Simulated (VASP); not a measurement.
# LiNbO3 (R-3c) in VASP: further runs, part 2 of 2

VASP 6.6.1. The steps go on from the part before.

### Step 3. Single point, PBE

This run uses another cell than the first one, of 11.38 Å³/atom.

INCAR reads:

```
  PREC = Accurate
  ENCUT = 520
  EDIFF = 1E-6
  ISMEAR = 0
  SIGMA = 0.05
  LREAL = F
  LASPH = T
  NELM = 80
  ALGO = Normal
  ISIF = 2
  LWAVE = F
  LCHARG = F
  GGA = PE
  NBANDS = 45
```

KPOINTS reads:

```
regular mesh
0
Gamma
  6 6 6
```

POSCAR reads:

```
LiNbO3
1.0
    2.6724500000      1.5429397270      4.5984740720
   -2.6724500000      1.5429397270      4.5984740720
    0.0000000000     -3.0858794537      4.5984740721
Li Nb O
2 2 6
Direct
    0.2500000000      0.2500000000      0.2500000000
    0.7500000000      0.7500000000      0.7500000000
    0.0000000000      0.0000000000      0.0000000000
    0.5000000000      0.5000000000      0.5000000000
    0.1303353734      0.3696646266      0.7500000000
    0.7500000000      0.1303353734      0.3696646266
    0.3696646266      0.7500000000      0.1303353734
    0.8696646266      0.6303353734      0.2500000000
    0.2500000000      0.8696646266      0.6303353734
    0.6303353734      0.2500000000      0.8696646266
```

Potentials or basis: VASP PAW PBE potentials, release 64 (Li_sv, Nb_sv, O).

The run is started by

```
cat potpaw_PBE.64/Li_sv/POTCAR potpaw_PBE.64/Nb_sv/POTCAR potpaw_PBE.64/O/POTCAR > POTCAR
mpirun -np 1 vasp_std > vasp.out
```

OUTCAR:

```text
PREC = Accurate
   ENCUT = 520
   EDIFF = 1E-6
   ISMEAR = 0
   LREAL = F
   LASPH = T
   NELM = 80
   ISIF = 2
   GGA = PE

 ion  position               nearest neighbor table
   1  0.250  0.250  0.250-   8 2.03   9 2.03  10 2.03
   2  0.750  0.750  0.750-   5 2.03   6 2.03   7 2.03
   3  0.000  0.000  0.000-   7 2.03  10 2.03   9 2.03   6 2.03   5 2.03   8 2.03
   4  0.500  0.500  0.500-   6 2.03   9 2.03   7 2.03  10 2.03   5 2.03   8 2.03
   5  0.130  0.370  0.750-   3 2.03   4 2.03   2 2.03
   6  0.750  0.130  0.370-   4 2.03   3 2.03   2 2.03
   7  0.370  0.750  0.130-   3 2.03   4 2.03   2 2.03
   8  0.870  0.630  0.250-   3 2.03   4 2.03   1 2.03
   9  0.250  0.870  0.630-   4 2.03   3 2.03   1 2.03
  10  0.630  0.250  0.870-   3 2.03   4 2.03   1 2.03

  LATTYP: Found a trigonal (rhomboedric) cell.
 ALAT       =     5.5379252247
 COS(alpha) =     0.5342477111

  Lattice vectors:

 A1 = (   2.6724500000,   1.5429397270,   4.5984740720)
 A2 = (  -2.6724500000,   1.5429397270,   4.5984740720)
 A3 = (   0.0000000000,  -3.0858794537,   4.5984740721)

Analysis of symmetry for initial positions (statically):
=====================================================================
 Subroutine PRICEL returns:
 Original cell was already a primitive cell.

 Routine SETGRP: Setting up the symmetry group for a
 trigonal (rhombohedral) supercell.

 Subroutine GETGRP returns: Found 12 space group operations
 (whereof  6 operations were pure point group operations)
 out of a pool of 12 trial point group operations.

The static configuration has the point symmetry S_6 .
 The point group associated with its full space group is D_3d.

Analysis of symmetry for dynamics (positions and initial velocities):
=====================================================================
 Subroutine PRICEL returns:
 Original cell was already a primitive cell.

 Routine SETGRP: Setting up the symmetry group for a
 trigonal (rhombohedral) supercell.

 Subroutine GETGRP returns: Found 12 space group operations
 (whereof  6 operations were pure point group operations)
 out of a pool of 12 trial point group operations.

The dynamic configuration has the point symmetry S_6 .
 The point group associated with its full space group is D_3d.

 Subroutine INISYM returns: Found 12 space group operations
 (whereof  6 operations are pure point group operations),
 and found     1 'primitive' translations

----------------------------------------------------------------------------------------

                                     Primitive cell

  volume of cell :     113.7689

  direct lattice vectors                    reciprocal lattice vectors
     2.672450000  1.542939727  4.598474072     0.187094239  0.108018909  0.072487814
    -2.672450000  1.542939727  4.598474072    -0.187094239  0.108018909  0.072487814
     0.000000000 -3.085879454  4.598474072     0.000000000 -0.216037819  0.072487814

  length of vectors
     5.537925225  5.537925225  5.537925225     0.227874576  0.227874576  0.227874576

  position of ions in fractional coordinates (direct lattice)
     0.250000000  0.250000000  0.250000000
     0.750000000  0.750000000  0.750000000
[... 74 lines left out ...]
 [... further k-points ...]
   k-points           NKPTS =     32   k-points in BZ     NKDIM =     32   number of bands    NBANDS=     45
   number of dos      NEDOS =    301   number of ions     NIONS =     10
   total plane-waves  NPLWV =  74088
   dimension x,y,z NGX =    42 NGY =   42 NGZ =   42
   dimension x,y,z NGXF=    84 NGYF=   84 NGZF=   84
   ions per type =               2   2   6
   NGX,Y,Z   is equivalent  to a cutoff of  12.61, 12.61, 12.61 a.u.
   NGXF,Y,Z  is equivalent  to a cutoff of  25.22, 25.22, 25.22 a.u.
 SYSTEM =  unknown system
   PREC   = accura    normal or accurate (medium, high low for compatibility)
   ISTART =      0    job   : 0-new  1-cont  2-samecut
   ICHARG =      2    charge: 1-file 2-atom 10-const
   ISPIN  =      1    spin polarized calculation?
   LNONCOLLINEAR =      F non collinear calculations
   LSORBIT =      F    spin-orbit coupling
   LASPH  =      T    aspherical Exc in radial PAW
   ENCUT  =  520.0 eV  38.22 Ry    6.18 a.u.  10.30 10.30 10.30*2*pi/ulx,y,z
   NELM   =     80;   NELMIN=  2; NELMDL= -5     # of ELM steps
   EDIFF  = 0.1E-05   stopping-criterion for ELM
   LREAL  =      F    real-space projection
   EDIFFG = 0.1E-04   stopping-criterion for IOM
   NSW    =      0    number of steps for IOM
   IBRION =     -1    ionic relax: 0-MD 1-quasi-New 2-CG
   NFREE  =      0    steps in history (QN), initial steepest desc. (CG)
   ISIF   =      2    stress and relaxation
   ISYM   =      2    0-nonsym 1-usesym 2-fastsym
   POTIM  = 0.5000    time-step for ionic-motion
   TEBEG  =    0.0;   TEEND  =   0.0 temperature during run
   PSTRESS=    0.0 pullay stress
   NELECT =      68.0000    total number of electrons
   NUPDOWN=      -1.0000    fix difference up-down
   EMIN   =  10.00;   EMAX   =-10.00  energy-range for DOS
   EFERMI =   0.00;   METHOD = LEGACY
   ISMEAR =     0;   SIGMA  =   0.05  broadening in eV -4-tet -1-fermi 0-gaus
   EFERMI_NEDOS =   21; number of points for ismear=-14 and -15
   IALGO  =     38    algorithm
   IMIX   =      4    mixing-type and parameters
     AMIX     =   0.40;   BMIX     =  1.00
     AMIX_MAG =   1.60;   BMIX_MAG =  1.00
  volume/ion in A,a.u.               =      11.38        76.78
  Fermi-wavevector in a.u.,A,eV,Ry     =   1.379018  2.605966 25.874074  1.901691
  Thomas-Fermi vector in A             =   2.504026
   LORBIT       =      0    0 simple, 1 ext, 2 COOP (PROOUT), +10 PAW based schemes
   GGA     = PE    functional components
   LHFCALC =     F    Hartree Fock is set to
   AEXX    =    0.0000 exact exchange contribution
   IVDW    =     0    specifies the selected vdW correction
   LEPSILON=     F    determine dielectric tensor
   LRPA    =     F    only Hartree local field effects (RPA)
 non-spin polarized calculation
 Gauss-broadening in eV      SIGMA  =   0.05
  energy-cutoff  :      520.00
  volume of cell :      113.77
 maximum number of plane-waves:      3084
 NGX is ok and might be reduce to    42

 number of electron      67.9999977 magnetization

 Free energy of the ion-electron system (eV)
  ---------------------------------------------------
  ext. energy  EPLUGINS =         0.00000000
  ---------------------------------------------------
  free energy    TOTEN  =       -79.57573030 eV

  energy without entropy =      -79.57573030  energy(sigma->0) =      -79.57573030

 E-fermi :   3.3862     XC(G=0): -10.4647

 val. band max:        3.1518988812   @ k =  -0.1667   0.1667   0.0000
 cond. band min:       5.4989844113   @ k =   0.5000   0.5000   0.0000
 fundamental gap:      2.3470855301
 Fermi energy:         3.3862443137

 k-point     1 :       0.0000    0.0000    0.0000
  band No.  band energies     occupation
      1     -51.5957      2.00000
      2     -51.5848      2.00000
      3     -39.9262      2.00000
      4     -39.9248      2.00000
      5     -27.7235      2.00000
      6     -27.7235      2.00000
[... 1141 lines left out ...]
     44      12.4461      0.00000
     45      12.8922      0.00000

 [... further k-points ...]

------------------------ aborting loop because EDIFF is reached ----------------------------------------

  FORCE on cell =-STRESS in cart. coord.  units (eV):
  Direction    XX          YY          ZZ          XY          YZ          ZX
  --------------------------------------------------------------------------------------
  -------------------------------------------------------------------------------------
  Total       -7.4141428     -7.4141428     -4.4646310      0.0000000      0.0000000      0.0000000
  in kB     -104.4114160   -104.4114160    -62.8742207      0.0000000      0.0000000      0.0000000
  external PRESSURE =     -90.5656842 kB  Pullay stress =       0.0000000 kB

 VOLUME and BASIS-vectors are now :
 -----------------------------------------------------------------------------
  energy-cutoff  :      520.00
  volume of cell :      113.77
      direct lattice vectors                 reciprocal lattice vectors
     2.672450000  1.542939727  4.598474072     0.187094239  0.108018909  0.072487814
    -2.672450000  1.542939727  4.598474072    -0.187094239  0.108018909  0.072487814
     0.000000000 -3.085879454  4.598474072     0.000000000 -0.216037819  0.072487814

 POSITION                                       TOTAL-FORCE (eV/Angst)
 -----------------------------------------------------------------------------------
      0.00000      0.00000      3.44886        -0.000000      0.000000     -0.000000
      0.00000      0.00000     10.34657        -0.000000     -0.000000     -0.000000
      0.00000      0.00000      0.00000         0.000000      0.000000     -0.000000
      0.00000      0.00000      6.89771         0.000000      0.000000     -0.000000
     -0.63960     -1.54294      5.74809         0.369009     -0.000000      0.000000
      1.65602      0.21756      5.74809        -0.184505      0.319571     -0.000000
     -1.01643      1.32538      5.74809        -0.184505     -0.319571      0.000000
      0.63960      1.54294      8.04733        -0.369009     -0.000000      0.000000
     -1.65602     -0.21756      8.04733         0.184505     -0.319571      0.000000
      1.01643     -1.32538      8.04733         0.184505      0.319571     -0.000000
 -----------------------------------------------------------------------------------
    total drift:                               -0.000000      0.000000     -0.000000

  FREE ENERGIE OF THE ION-ELECTRON SYSTEM (eV)
  ---------------------------------------------------
  free  energy   TOTEN  =       -79.5757303031 eV

  energy  without entropy=      -79.5757303031  energy(sigma->0) =      -79.57573030
```

It took 1.7 min on 1 thread of Intel Xeon 6975P-C (Granite Rapids), shared host; peak memory 0.33 GiB.

Results:

| Quantity | Value |
| --- | --- |
| Free energy | -79.5757 eV |
| Largest force | 0.369 eV/Å |
| Band gap on the k mesh | 2.35 eV (least direct gap 2.43 eV) |

Forces on the atoms (eV/Å):
```
Li   0.000  0.000  0.000
Li   0.000  0.000  0.000
Nb   0.000  0.000  0.000
Nb   0.000  0.000  0.000
O    0.369  0.000  0.000
O   -0.185  0.320  0.000
O   -0.185 -0.320  0.000
O   -0.369  0.000  0.000
O    0.185 -0.320  0.000
O    0.185  0.320  0.000
```

Levels at points of the mesh, in eV from the valence-band top:
```
           k point  band 31  band 32  band 33  band 34  band 35  band 36  band 37  band 38
(0.00, 0.00, 0.00)    -0.25    -0.21    -0.21    -0.03     2.40     2.40     2.48     4.29
(0.50, 0.00, 0.00)    -0.23    -0.23    -0.20    -0.20     3.86     3.86     3.88     3.88
(0.50, 0.50, 0.00)    -1.04    -0.43    -0.26    -0.24     2.35     3.34     3.65     4.08
(0.50, 0.50, 0.50)    -0.31    -0.31    -0.31    -0.31     3.82     3.82     4.12     4.12
```

Caveat: the cutoff is under 1.25 times the usual one of these potentials, so pressure, stress and relaxed cells hold a basis-set (Pulay) error. A k mesh can miss the band edges.
